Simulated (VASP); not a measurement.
Wanted: the native input for a VASP 6.6.1 run.

```yaml
Task: single point
Functional: PBE
Potentials_or_basis: VASP PAW PBE potentials, release 64 (Ho_3, O), 4f in core
Cutoff: 600 eV
k_mesh: 6 × 6 × 6
Occupations: gaussian, width 0.1 eV
Spin: no spin polarisation
Dipole_correction: no
Further_INCAR_settings: ALGO = Normal; EDIFF = 1e-06; NBANDS = 14
```

The structure of HoO lies in POSCAR:

```
HoO
1.0
    3.2503725897      0.0000000000      0.0000000000
   -1.6251862948      2.8149052344      0.0000000000
    0.0000000000      0.0000000000      3.0790710724
Ho O
1 1
Direct
    0.6666666667      0.3333333333      0.0000000000
    0.0000000000      0.0000000000      0.5000000000
```

The cell was generated, and may not be a known phase.

One way to write it, as run:

INCAR

```
PREC = Accurate
ENCUT = 600
EDIFF = 1E-6
ISMEAR = 0
SIGMA = 0.1
LREAL = F
LASPH = T
NELM = 200
ALGO = Normal
ISIF = 2
LWAVE = F
LCHARG = F
GGA = PE
NBANDS = 14
GGA_COMPAT = F
LMAXMIX = 6
```

KPOINTS

```
regular mesh
0
Gamma
  6 6 6
```

Potentials or basis: VASP PAW PBE potentials, release 64 (Ho_3, O), 4f in core.

Launch:

```bash
$ cat potpaw_PBE.64/Ho_3/POTCAR potpaw_PBE.64/O/POTCAR > POTCAR
$ mpirun -np 1 vasp_std > vasp.out
```

Results of the run:

```yaml
Pressure: 0.9 GPa
Band_gap_on_the_k_mesh: zero (an odd number of electrons rules out a gap without spin polarisation)
```

Caveat: the k points lie up to 0.37 Å⁻¹ apart, too coarse for converged energies and pressures of a metal; spin-orbit coupling is left out, which moves the levels of the heavy elements; the 4f electrons are frozen in the core, so they carry no moment and show no levels; an odd number of electrons without spin polarisation forces a metal; a magnetic or distorted state may lie lower; the run has no spin polarisation.

It took 8.1 s on 1 thread of AMD EPYC 9R45 96-Core Processor (Zen 5), with other jobs on the host, peak memory 0.14 GiB.
